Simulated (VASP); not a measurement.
## HfO2: single point with PBE

HfO2:

```
CELL_PARAMETERS angstrom
0.00000 5.26517 5.26517
5.26517 0.00000 5.26517
5.26517 5.26517 0.00000
ATOMIC_POSITIONS crystal
Hf 0.90795 0.00942 0.96726
Hf 0.93808 0.02533 0.38055
Hf 0.86287 0.58582 0.92894
Hf 0.95244 0.52157 0.44288
Hf 0.40692 0.08881 0.82041
Hf 0.38004 0.04722 0.37430
Hf 0.43437 0.56099 0.92899
Hf 0.41334 0.58290 0.42407
O 0.90288 0.26269 0.08278
O 0.18175 0.10400 0.74481
O 0.04488 0.67987 0.97714
O 0.06092 0.68746 0.58193
O 0.56941 0.17800 0.08601
O 0.61489 0.11797 0.47116
O 0.70425 0.62924 0.26222
O 0.38067 0.76651 0.59392
O 0.31499 0.48713 0.27035
O 0.38085 0.40033 0.77375
O 0.29349 0.90049 0.22360
O 0.51781 0.75358 0.93049
O 0.04201 0.23887 0.37292
O 0.75810 0.45198 0.76514
O 0.95368 0.82619 0.24755
O 0.72881 0.97112 0.81938
```

```json
{
 "Program": "VASP 6.6.1",
 "Task": "single point",
 "Functional": "PBE",
 "Potentials or basis": "VASP PAW PBE potentials, release 64 (Hf_pv, O)",
 "Cutoff": "520 eV",
 "k mesh": "2 × 2 × 2",
 "Occupations": "gaussian, width 0.05 eV",
 "Spin": "no spin polarisation",
 "Dipole correction": "no",
 "Further INCAR settings": "ALGO = Normal; EDIFF = 1e-06; NBANDS = 106"
}
```

| Property | Result |
| --- | --- |
| Pressure | -1.3 GPa |
| Largest force | 7.473 eV/Å |
| Band gap on the k mesh | 2.92 eV (least direct gap 2.94 eV) |

Forces on the atoms (eV/Å):
```
Hf  -0.991 -4.013 -0.750
Hf   1.141  1.118 -0.155
Hf   1.558 -0.453  2.568
Hf  -1.585 -0.491  0.289
Hf   0.795  2.822  3.200
Hf   2.315 -1.547  0.720
Hf  -3.718 -2.680 -5.902
Hf   0.960  0.496 -1.142
O   -0.759  0.812  0.118
O   -0.858 -1.655 -0.377
O   -0.513  1.073  1.443
O    0.034 -0.554 -2.321
O   -0.263  0.526  0.158
O    1.803 -0.944 -2.460
O   -0.158  0.856 -0.765
O    0.007  1.217  0.782
O    0.383  0.045 -1.968
O   -2.499 -0.531 -1.570
O    1.873 -0.012  1.726
O    0.085  1.133  1.897
O    1.085  2.000  1.153
O   -1.720 -0.371  2.030
O    1.749  0.036 -0.298
O   -0.725  1.115  1.625
```

Stress tensor (GPa, compression positive):
```
 1.92 -2.61 -0.94
-2.61 -4.27 -1.08
-0.94 -1.08 -1.66
```

Levels at points of the mesh, in eV from the valence-band top:
```tsv
k point	band 84	band 85	band 86	band 87	band 88	band 89	band 90	band 91	band 92	band 93
(0.00, 0.00, 0.00)	-0.92	-0.69	-0.33	-0.17	0.00	2.94	3.49	3.65	3.95	4.01
(0.50, 0.00, 0.00)	-0.88	-0.71	-0.53	-0.25	-0.14	2.92	3.46	3.89	3.99	4.23
(0.00, 0.50, 0.00)	-0.91	-0.76	-0.49	-0.16	-0.06	3.33	3.62	3.72	3.94	4.11
(0.00, 0.00, 0.50)	-0.85	-0.73	-0.58	-0.26	-0.15	3.33	3.77	3.83	4.01	4.09
(0.50, 0.50, 0.50)	-0.80	-0.68	-0.42	-0.36	-0.06	3.24	3.54	3.80	3.85	4.12
(0.50, 0.50, 0.00)	-0.88	-0.81	-0.32	-0.20	-0.11	3.38	3.67	3.75	3.91	4.18
(0.00, 0.50, 0.50)	-0.89	-0.68	-0.46	-0.36	-0.24	3.05	3.58	3.89	3.92	4.07
(0.50, 0.00, 0.50)	-0.74	-0.64	-0.51	-0.22	-0.13	3.18	3.56	3.81	4.14	4.22
```

Wall time 11 min on 1 thread of Oxide Virtual Turin-like Processor (shared host), peak memory 0.47 GiB.

Caveat: the k points lie up to 0.52 Å⁻¹ apart; spin-orbit coupling is left out, which moves the levels of the heavy elements; forces of over 1 eV/Å act on the atoms, so gaps and moduli don't describe the material at rest. A k mesh can miss the band edges.
